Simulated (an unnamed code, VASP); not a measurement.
**InO: VASP beside the unnamed code**

```xyz
4
Lattice="3.7299 0.0000 0.0000 -1.8650 3.2302 0.0000 0.0000 0.0000 16.5122" Properties=species:S:1:pos:R:3 pbc="T T T"
In    1.8650    1.0767    9.7425
In    1.8650    1.0767    6.7696
O     0.0000    0.0000   10.5656
O     0.0000    0.0000    5.9466
```

Change from the starting cell: strain +0.080 along x and y, +0.040 along z, atoms carried along.

Alike in both runs: task single point; functional r2SCAN; k mesh 12 × 12 × 2; occupations gaussian, width 0.05 eV; no spin polarisation.

|  | VASP | unnamed code |
| --- | --- | --- |
| version | VASP 6.6.1 | unnamed code |
| potentials or method | VASP PAW PBE potentials, release 64 (In_d, O) | scalar-relativistic, plane waves, PAW |
| plane-wave cutoff (eV) | 520 | 500 |
| valence electrons in the cell | 38 | 38 |

|  | VASP | unnamed code | unnamed code less VASP |
| --- | --- | --- | --- |
| gap on the k mesh at the Fermi level (eV) | 0.46 | 0.47 | +0.013 |
| least direct gap on the mesh (eV) | 0.79 | 0.80 | +0.009 |
| rms of the force components (eV/Å) | 0.693 | 0.714 | +0.0214 |

VASP's potentials were made for PBE, not for r2SCAN. Atom by atom the forces differ by 0.022 eV/Å (rms over components).

Cost of the runs:

- unnamed code: 11 s of wall time on 1 thread of an AMD EPYC 9R45 (Zen 5), started by `dft run input.yaml --threads 1 --pin off --max-ram 2560MiB --backend cpu --events-out ev --progress --plain --runs-dir out`.

Each time is that of a single run on a host shared with other jobs, which can slow it. A run may also have computed things that aren't shown. The unnamed code was a development build. These times show the scale of the cost.
